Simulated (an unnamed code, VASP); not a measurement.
## Si3Ge in VASP and in the unnamed code

```
Si Ge
1.0
     2.80452    0.00000    0.00000
    -1.40226    2.42879    0.00000
     0.00000    0.00000    9.29586
Si Ge
3 1
Direct
  0.33333 0.66667 0.73261
  0.33333 0.66667 0.26739
  0.66667 0.33333 0.50000
  0.66667 0.33333 0.00000
```

Alike in both runs: functional PBE; k mesh 18 × 18 × 6; occupations gaussian, width 0.1 eV; no spin polarisation.

The unnamed code relaxed the structure, and its values are those at the end. VASP's run is a single point on that final structure, the one shown.

|  | VASP | unnamed code |
| --- | --- | --- |
| version | VASP 6.6.1 | unnamed code |
| potentials or method | VASP PAW PBE potentials, release 64 (Si, Ge_d) | scalar-relativistic, plane waves, PAW |
| plane-wave cutoff (eV) | 500 | 420 |
| valence electrons in the cell | 26 | 26 |

|  | VASP | unnamed code | unnamed code less VASP |
| --- | --- | --- | --- |
| gap on the k mesh at the Fermi level (eV) | none | none | - |
| pressure (GPa) | -0.1 | 0.0 | +0.11 |
| rms of the force components (eV/Å) | 0.003 | 0.002 | -0.0017 |

A gap of «none» marks a metal or a gap that the smearing closes. The functional is the same, so the differences come from potentials, cutoffs and numerics.

Cost of the runs:

- unnamed code: 123 s of wall time on 1 thread of an Intel Xeon at 2.7 GHz, started by `dft run input.yaml --threads 1 --pin off --max-ram 2560MiB --backend cpu --events-out ev --progress --plain --runs-dir out`.

Each time is that of a single run on a shared host, so it is rough. The unnamed code's time covers its whole relaxation, of 5 steps. The unnamed code was a development build.
